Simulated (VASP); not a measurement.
# Si10C10Cl in VASP: single point with PBEsol

Aim: the single point of Si10C10Cl with PBEsol.

Everything below comes from runs of VASP 6.6.1. Logs are shortened: lines on timing, memory, paths and dates and some standing lists are left out, and cuts for length are marked.

## 1. The cell of the first run

The cell holds a slab with vacuum, 42 atoms: a = 6.166 Å, b = 8.720 Å, c = 21.666 Å, α = 90.00°, β = 90.00°, γ = 90.00°.

## 2. Single point, PBEsol

The input, INCAR:

```
PREC = Accurate
ENCUT = 520
EDIFF = 1E-6
ISMEAR = 0
SIGMA = 0.03
LREAL = Auto
LASPH = T
NELM = 120
ALGO = Normal
ISIF = 2
LWAVE = F
LCHARG = T
GGA = PS
LELF = T
LVHAR = T
NBANDS = 114
GGA_COMPAT = F
NELMDL = -8
```

The input, KPOINTS:

```
Automatic mesh
0
Gamma
  3 2 1
```

The input, POSCAR:

```
Si10C10Cl
1.0
    6.1659711319      0.0000000000      0.0000000000
    0.0000000000      8.7200000000      0.0000000000
    0.0000000000      0.0000000000     21.6659711319
Si C Cl
20 20 2
Direct
    0.0000000000      0.0000000000      0.1153883200
    0.7500000000      0.2500000000      0.1865364200
    0.2500000000      0.2500000000      0.1865364200
    0.5000000000      0.0000000000      0.1153883200
    0.5005846900      0.0052138400      0.2567136200
    0.2522239200      0.2528773900      0.3315899300
    0.7485142600      0.2520034400      0.3323480900
    1.0000976000      0.0053042500      0.2566784800
    1.0026313800      0.0214563000      0.3883266500
    0.4988260300      0.0224623400      0.3888726000
    0.0000000000      0.5000000000      0.1153883200
    0.7500000000      0.7500000000      0.1865364200
    0.2500000000      0.7500000000      0.1865364200
    0.5000000000      0.5000000000      0.1153883200
    0.5018600200      0.5014138400      0.2580655200
    0.2515126500      0.7532237600      0.3257171600
    0.7509014700      0.7494154600      0.3305068900
    0.9980693400      0.5031199900      0.2564909600
    0.9888743600      0.5262229600      0.3890095700
    0.5097531900      0.5085570900      0.4015222200
    0.0000000000      0.3750000000      0.1865364200
    0.5000000000      0.3750000000      0.1865364200
    0.7500000000      0.1250000000      0.1153883200
    0.2500000000      0.1250000000      0.1153883200
    0.4990235100      0.3784369600      0.3310416900
    1.0016310000      0.3759833800      0.3295894700
    0.2503461800      0.1291077400      0.2582813200
    0.7502403200      0.1296431900      0.2586261600
    0.7514413000      0.1180786700      0.3989086000
    0.2499223000      0.1222878700      0.3980642200
    0.0000000000      0.8750000000      0.1865364200
    0.5000000000      0.8750000000      0.1865364200
    0.7500000000      0.6250000000      0.1153883200
    0.2500000000      0.6250000000      0.1153883200
    0.5009734400      0.8724232500      0.3281757900
    1.0010118900      0.8721478600      0.3275417500
    0.2502907500      0.6239461600      0.2576077000
    0.7494395600      0.6268928800      0.2578737600
    0.7491422900      0.6292500800      0.4007334700
    0.2512116800      0.6284156800      0.3988455200
    0.4915336100      0.3976806500      0.4856613600
    0.2441372000      0.7652171300      0.4617824200
```

Potentials or basis: VASP PAW PBE potentials, release 64 (Si, C, Cl).

On the command line:

```bash
> cat potpaw_PBE.64/Si/POTCAR potpaw_PBE.64/C/POTCAR potpaw_PBE.64/Cl/POTCAR > POTCAR
> mpirun -np 1 vasp_std > vasp.out
```

OUTCAR:

```text
PREC = Accurate
   ENCUT = 520
   EDIFF = 1E-6
   ISMEAR = 0
   LREAL = Auto
   LASPH = T
   NELM = 120
   ISIF = 2
   GGA = PS
   NELMDL = -8

 ion  position               nearest neighbor table
   1  0.000  0.000  0.115-  31 1.89  24 1.89  23 1.89   8 3.06  13 3.08   3 3.08   2 3.08  12 3.08
                             4 3.08   4 3.08
   2  0.750  0.250  0.187-  28 1.88  23 1.89  21 1.89  22 1.89   5 3.04   8 3.04   1 3.08   4 3.08
                            11 3.08  14 3.08   3 3.08   3 3.08  18 3.08  15 3.09
   3  0.250  0.250  0.187-  27 1.88  24 1.89  21 1.89  22 1.89   8 3.04   5 3.04   1 3.08   4 3.08
                            11 3.08  14 3.08   2 3.08   2 3.08  18 3.10  15 3.10   6 3.14
   4  0.500  0.000  0.115-  32 1.89  24 1.89  23 1.89   5 3.06  13 3.08   3 3.08   2 3.08  12 3.08
                             1 3.08   1 3.08
   5  0.501  0.005  0.257-  28 1.88  27 1.88  32 1.90  35 1.93  10 2.87   2 3.04   3 3.04   4 3.06
                            16 3.07   8 3.08   8 3.09  12 3.10   6 3.10  13 3.11   7 3.11  17 3.15
   6  0.252  0.253  0.332-  30 1.84  25 1.87  26 1.88  27 1.92  10 2.81   9 2.82   7 3.06  15 3.10
                             5 3.10   7 3.11   8 3.12  20 3.13  18 3.14  19 3.14   3 3.14
   7  0.749  0.252  0.332-  29 1.86  25 1.89  26 1.90  28 1.92  10 2.81   9 2.82   6 3.06  20 3.07
                            19 3.07  15 3.10   6 3.11   5 3.11   8 3.12  18 3.14
   8  0.000  0.005  0.257-  27 1.88  28 1.88  31 1.90  36 1.92   9 2.86   3 3.04   2 3.04   1 3.06
                            16 3.08   5 3.08   5 3.09  13 3.10  12 3.11   6 3.12   7 3.12  17 3.15
   9  0.003  0.021  0.388-  30 1.77  29 1.78  36 1.85   6 2.82   7 2.82   8 2.86  10 3.06  17 3.10
                            10 3.11  16 3.11
  10  0.499  0.022  0.389-  30 1.78  29 1.78  35 1.86   7 2.81   6 2.81   5 2.87   9 3.06   9 3.11
                            17 3.11  16 3.12
  11  0.000  0.500  0.115-  21 1.89  33 1.89  34 1.89  18 3.06   2 3.08   3 3.08  12 3.08  13 3.08
                            14 3.08  14 3.08
  12  0.750  0.750  0.187-  38 1.88  33 1.89  31 1.89  32 1.89  18 3.04  15 3.07  11 3.08  14 3.08
                             1 3.08   4 3.08  13 3.08  13 3.08   5 3.10   8 3.11  17 3.12
  13  0.250  0.750  0.187-  34 1.89  32 1.89  31 1.89  37 1.89  16 3.02  18 3.06  11 3.08  14 3.08
                             1 3.08   4 3.08  12 3.08  12 3.08  15 3.08   8 3.10   5 3.11
  14  0.500  0.500  0.115-  22 1.89  33 1.89  34 1.89  13 3.08   2 3.08   3 3.08  12 3.08  11 3.08
                            11 3.08  15 3.09
  15  0.502  0.501  0.258-  38 1.88  37 1.88  22 1.90  25 1.91  16 3.06  18 3.06  12 3.07  17 3.08
                            13 3.08   2 3.09  14 3.09   6 3.10   3 3.10   7 3.10  18 3.11  20 3.11
  16  0.252  0.753  0.326-  37 1.86  35 1.86  36 1.86  40 1.92  19 2.90  13 3.02  15 3.06   5 3.07
[... 14 lines left out ...]
  26  0.002  0.376  0.330-  19 1.84   6 1.88   7 1.90  18 1.93
  27  0.250  0.129  0.258-   3 1.88   8 1.88   5 1.88   6 1.92
  28  0.750  0.130  0.259-   2 1.88   5 1.88   8 1.88   7 1.92
  29  0.751  0.118  0.399-   9 1.78  10 1.78   7 1.86
  30  0.250  0.122  0.398-   9 1.77  10 1.78   6 1.84
  31  0.000  0.875  0.187-   1 1.89  12 1.89  13 1.89   8 1.90
  32  0.500  0.875  0.187-   4 1.89  12 1.89  13 1.89   5 1.90
  33  0.750  0.625  0.115-  12 1.89  11 1.89  14 1.89
  34  0.250  0.625  0.115-  13 1.89  11 1.89  14 1.89
[... 226 lines left out ...]
  volume/ion in A,a.u.               =      27.74       187.17
  Fermi-wavevector in a.u.,A,eV,Ry     =   0.868612  1.641439 10.265418  0.754487
  Thomas-Fermi vector in A             =   1.987316
   LORBIT       =      0    0 simple, 1 ext, 2 COOP (PROOUT), +10 PAW based schemes
   GGA     = PS    functional components
   LHFCALC =     F    Hartree Fock is set to
   AEXX    =    0.0000 exact exchange contribution
   IVDW    =     0    specifies the selected vdW correction
   LEPSILON=     F    determine dielectric tensor
   LRPA    =     F    only Hartree local field effects (RPA)
 non-spin polarized calculation
 Gauss-broadening in eV      SIGMA  =   0.03
  energy-cutoff  :      520.00
  volume of cell :     1164.92
 maximum number of plane-waves:     31480
 NGX is ok and might be reduce to    48
   NGX = 23   NGY = 33   NGZ = 81

 number of electron     173.9999988 magnetization

 Free energy of the ion-electron system (eV)
  ---------------------------------------------------
  ext. energy  EPLUGINS =         0.00000000
  ---------------------------------------------------
  free energy    TOTEN  =      -302.47054821 eV

  energy without entropy =     -302.46413908  energy(sigma->0) =     -302.46734364

 E-fermi :   0.0868     XC(G=0):  -5.2381

 val. band max:        0.0822405556   @ k =   0.0000   0.0000   0.0000
 cond. band min:       0.0881073761   @ k =   0.0000   0.5000   0.0000
 fundamental gap:      0.0058668205
 Fermi energy:         0.0867715440

 k-point     1 :       0.0000    0.0000    0.0000
  band No.  band energies     occupation
      1     -17.3926      2.00000
      2     -15.7702      2.00000
      3     -15.4510      2.00000
      4     -14.4472      2.00000
      5     -14.2778      2.00000
      6     -14.1323      2.00000
[... 397 lines left out ...]
     98       3.3220      0.00000
     99       3.5084      0.00000
 [bands above 99 left out]

------------------------ aborting loop because EDIFF is reached ----------------------------------------

  FORCE on cell =-STRESS in cart. coord.  units (eV):
  Direction    XX          YY          ZZ          XY          YZ          ZX
  --------------------------------------------------------------------------------------
  -------------------------------------------------------------------------------------
  Total       -4.0297848    -12.6123954     -7.8142214      0.2533910     -6.4057849      0.0179252
  in kB       -5.5423801    -17.3465067    -10.7473196      0.3485022     -8.8102209      0.0246535
  external PRESSURE =     -11.2120688 kB  Pullay stress =       0.0000000 kB

 VOLUME and BASIS-vectors are now :
 -----------------------------------------------------------------------------
  energy-cutoff  :      520.00
  volume of cell :     1164.92
      direct lattice vectors                 reciprocal lattice vectors
     6.165971132  0.000000000  0.000000000     0.162180454  0.000000000  0.000000000
     0.000000000  8.720000000  0.000000000     0.000000000  0.114678899  0.000000000
     0.000000000  0.000000000 21.665971132     0.000000000  0.000000000  0.046155328

 POSITION                                       TOTAL-FORCE (eV/Angst)
 -----------------------------------------------------------------------------------
      0.00000      0.00000      2.50000         0.005558      2.787984      1.607338
      4.62448      2.18000      4.04149        -0.044962     -0.208360     -0.907767
      1.54149      2.18000      4.04149         0.058788     -0.202494     -0.908093
      3.08299      0.00000      2.50000        -0.001196      2.797349      1.610255
      3.08659      0.04546      5.56195        -0.000375     -0.009494     -0.013762
      1.55521      2.20509      7.18422        -0.001526      0.019556      0.025797
[... 34 lines left out ...]
      3.03078      3.46778     10.52233         0.002883      0.086126     -0.139552
      1.50534      6.67269     10.00496         0.011258     -0.144659     -0.241621
 -----------------------------------------------------------------------------------
    total drift:                               -0.012723      0.001061     -0.007455

  FREE ENERGIE OF THE ION-ELECTRON SYSTEM (eV)
  ---------------------------------------------------
  free  energy   TOTEN  =      -302.4705482109 eV

  energy  without entropy=     -302.4641390789  energy(sigma->0) =     -302.46734364
```

OSZICAR:

```text
N       E                     dE             d eps       ncg     rms          rms(c)
DAV:   1     0.114685652601E+04    0.11469E+04   -0.68258E+04   912   0.123E+03
DAV:   2    -0.158186766191E+03   -0.13050E+04   -0.12547E+04  1272   0.263E+02
DAV:   3    -0.335310704673E+03   -0.17712E+03   -0.17450E+03  1144   0.934E+01
[... 24 lines left out ...]
DAV:  28    -0.302470530569E+03   -0.15837E-04   -0.36278E-07   744   0.109E-03    0.442E-04
DAV:  29    -0.302470542186E+03   -0.11617E-04   -0.54168E-07   744   0.913E-04    0.295E-04
DAV:  30    -0.302470546303E+03   -0.41174E-05   -0.14597E-07   712   0.591E-04    0.143E-04
DAV:  31    -0.302470547734E+03   -0.14307E-05   -0.87669E-08   680   0.400E-04    0.957E-05
DAV:  32    -0.302470548211E+03   -0.47699E-06   -0.36329E-08   648   0.268E-04
   1 F= -.30247055E+03 E0= -.30246734E+03  d E =-.640913E-02
```

Run time: 59 min. Hardware: 1 thread of Intel Xeon 8259CL, shared host; peak memory 1.2 GiB.

Results:

```
Free energy            : -302.4705 eV
Largest force          : 3.421 eV/Å
Band gap on the k mesh : zero (filled and empty bands overlap)
```

Forces on the atoms (eV/Å):
```
Si   0.006  2.788  1.607
Si  -0.045 -0.208 -0.908
Si   0.059 -0.202 -0.908
Si  -0.001  2.797  1.610
Si   0.000 -0.009 -0.014
Si  -0.002  0.020  0.026
Si   0.001  0.014  0.041
Si  -0.001 -0.006 -0.014
Si   0.012 -0.039  0.011
Si  -0.012 -0.031  0.010
Si  -0.021  2.939  1.677
Si  -0.043 -0.404 -0.926
Si   0.025 -0.421 -1.114
Si   0.039  2.933  1.761
Si  -0.001 -0.005 -0.013
Si  -0.001 -0.022  0.061
Si   0.000 -0.008  0.031
Si  -0.001 -0.008 -0.008
Si   0.052  0.024  0.001
Si  -0.039 -0.047  0.147
C   -0.019 -0.831 -0.383
C    0.022 -0.762 -0.263
C    0.009 -1.838 -0.423
C   -0.018 -1.824 -0.444
C    0.006  0.000  0.023
C   -0.003 -0.012  0.002
C   -0.002 -0.001  0.023
C    0.000 -0.003  0.019
C   -0.006  0.002 -0.022
C    0.006  0.000 -0.007
C    0.007 -0.661 -0.257
C    0.003 -0.659 -0.240
C   -0.005 -1.848 -0.498
C   -0.012 -1.782 -0.454
C    0.000  0.013  0.024
C   -0.002  0.005  0.028
C   -0.003  0.002 -0.011
C    0.003  0.013  0.006
C   -0.024  0.000  0.003
C   -0.004  0.142  0.176
Cl   0.003  0.086 -0.140
Cl   0.011 -0.145 -0.242
```

Caveat: the k points lie up to 0.36 Å⁻¹ apart; there is no dipole correction, which matters where the two faces differ; the PAW data sets were made with another functional, which shifts forces and pressure a little.
